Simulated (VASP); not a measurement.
**LiF: single point with LDA**

The system is LiF.

```xyz
2
Lattice="1.8942 1.8942 0.0000 -1.8942 1.8942 0.0000 0.0000 1.8942 1.8942" Properties=species:S:1:pos:R:3 pbc="T T T"
Li    0.0000    0.0000    0.0000
F     0.0000    1.8942    0.0000
```

```yaml
Program: VASP 6.6.1
Task: single point
Functional: LDA
Potentials_or_basis: VASP PAW LDA potentials, release 64 (Li_sv, F)
Cutoff: 750 eV
k_mesh: 10 × 10 × 10
Occupations: gaussian, width 0.01 eV
Spin: no spin polarisation
Dipole_correction: no
Further_INCAR_settings: ALGO = Normal; EDIFF = 1e-06; NBANDS = 12
```

The pressure is 9.4 GPa and the band gap on the k mesh is 10.69 eV.

Levels at points of the mesh, in eV from the valence-band top:
```csv
k point,band 3,band 4,band 5,band 6,band 7,band 8
"(0.00, 0.00, 0.00)",0.00,0.00,0.00,10.69,25.75,25.75
"(0.50, 0.00, 0.00)",-3.18,-0.30,-0.30,11.37,18.67,19.85
"(0.50, 0.50, 0.00)",-4.02,-1.35,-1.35,16.24,16.86,19.49
```

Wall time 6.9 s on 1 thread of Intel Xeon 8481C (shared host), peak memory 0.12 GiB.

Caveat: the cell stands under pressure. A k mesh can miss the band edges.
